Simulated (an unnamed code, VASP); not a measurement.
**One calculation of La, two programs**

```xyz
2
Lattice="3.7185 0.0000 0.0000 -1.8592 3.2203 0.0000 0.0000 0.0000 6.0190" Properties=species:S:1:pos:R:3 pbc="T T T"
La    0.0000    2.1469    1.5047
La    1.8592    1.0734    4.5142
```

Change from the starting cell: volume scaled by 0.975.

Alike in both runs: task single point; functional PBE; k mesh 11 × 11 × 6; occupations fermi-dirac, width 0.05 eV; no spin polarisation.

|  | VASP | unnamed code |
| --- | --- | --- |
| version | VASP 6.6.1 | unnamed code |
| potentials or method | VASP PAW PBE potentials, release 64 (La), cutoff 520 eV | all-electron LAPW, scalar-relativistic |

```tsv
	VASP	unnamed code	unnamed code less VASP
pressure (GPa)	1.2	1.2	-0.06
traceless stress, the component that is largest in VASP (GPa)	-0.08	-0.08	-0.001
```

The unnamed code ran all-electron here, and VASP with PAW potentials.

Spin-orbit coupling is off throughout.

Run times:

|  | VASP | unnamed code |
| --- | --- | --- |
| wall time | not given | 21 s |
| run on | 1 core | 1 thread |
| processor | Intel Xeon Platinum 8375C (Ice Lake) | Arm Neoverse V1 |
| launch command | `mpirun -np 1 vasp_std > vasp.out` | `dft run input.yaml --threads 1 --pin off --max-ram 2048MiB --backend cpu --events-out ev --progress --plain --runs-dir out` |

Each time is that of a single run on a shared host, so it is rough. A run may also have computed things that aren't shown. The unnamed code was a development build. These times show the scale of the cost.
